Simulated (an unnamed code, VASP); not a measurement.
Two plane-wave programs on CdSiN2

Contents of POSCAR:

```
CdSiN2
1.0
    3.0033400011      0.0000000000      0.0000000000
    0.0000000000      3.0033400011      0.0000000000
    0.0000000000      0.0000000000      5.0586112746
Cd N Si
1 2 1
Direct
    0.0000000000      0.0000000000      0.0000000000
    0.0000000000      0.5000000000      0.3197391382
    0.5000000000      0.0000000000      0.6802608618
    0.5000000000      0.5000000000      0.5000000000
```

File INCAR.step1:

```
SYSTEM = CdSiN2
PREC = Accurate
ENCUT = 520
ISMEAR = 0
SIGMA = 0.01
LREAL = .False.
LASPH = .True.
NELM = 60
NBANDS = 21
GGA = PE
ALGO = Normal
EDIFF = 1E-4
LWAVE = .True.
LCHARG = .False.
```

Contents of INCAR.step2:

```
SYSTEM = CdSiN2
PREC = Accurate
ENCUT = 520
EDIFF = 1E-6
ISMEAR = 0
SIGMA = 0.01
LREAL = .False.
LASPH = .True.
NELM = 60
ALGO = Normal
ISIF = 2
LWAVE = .False.
LCHARG = .False.
METAGGA = R2SCAN
LMIXTAU = .True.
NBANDS = 21
ISTART = 1
```

KPOINTS

```
Automatic mesh
0
Gamma
  8 8 4
  0 0 0
```

Input for the unnamed code:

```yaml
crystal:
  lattice:
    - [3.0033400011, 0.0, 0.0]
    - [0.0, 3.0033400011, 0.0]
    - [0.0, 0.0, 5.0586112746]
  atoms:
    - { symbol: Cd, position: [0.0, 0.0, 0.0] }
    - { symbol: "N", position: [0.0, 0.5, 0.3197391382] }
    - { symbol: Si, position: [0.5, 0.5, 0.5] }
    - { symbol: "N", position: [0.5, 0.0, 0.6802608618] }
kpoints:
  mp_grid: { grid: [8, 8, 4] }
hamiltonian:
  xc: r2scan
scf:
  occupations: { method: fixed }
  n_extra_bands: 5
output:
  forces: true
  stress: true
  eigenvalues: true
```

Alike in both runs: task single point; functional r2SCAN; k mesh 8 × 8 × 4; no spin polarisation.

|  | VASP | unnamed code |
| --- | --- | --- |
| version | VASP 6.6.1 | unnamed code |
| potentials or method | VASP PAW PBE potentials, release 64 (Cd, N, Si) | plane waves, PAW |
| plane-wave cutoff (eV) | 520 | 500 |
| occupations | gaussian, width 0.01 eV | fixed |
| valence electrons in the cell | 26 | 34 |

```csv
,VASP,unnamed code,unnamed code less VASP
gap on the k mesh at the Fermi level (eV),1.74,1.69,-0.045
pressure (GPa),7.6,6.5,-1.09
rms of the force components (eV/Å),0.003,0.048,+0.0449
```

VASP's potentials were made for PBE, not for r2SCAN. VASP's potentials hold 26 valence electrons a cell and the unnamed code's 34, so a difference there can come from the potentials and not from the codes.

Time and hardware:

|  | unnamed code | VASP |
| --- | --- | --- |
| wall time | 5.2 s | not given |
| run on | 2 threads | 1 core |
| processor | Arm Neoverse V1 | Intel Xeon 8481C |
| launch command | `dft run input.yaml --threads 2 --pin off --max-ram 2764MiB --backend cpu --events-out ev --progress --plain --runs-dir out` | `mpirun -np 1 vasp_std > vasp.out` |

Each run was timed once on a shared host, so it is rough. A run may also have computed things that aren't shown. The unnamed code was a development build.
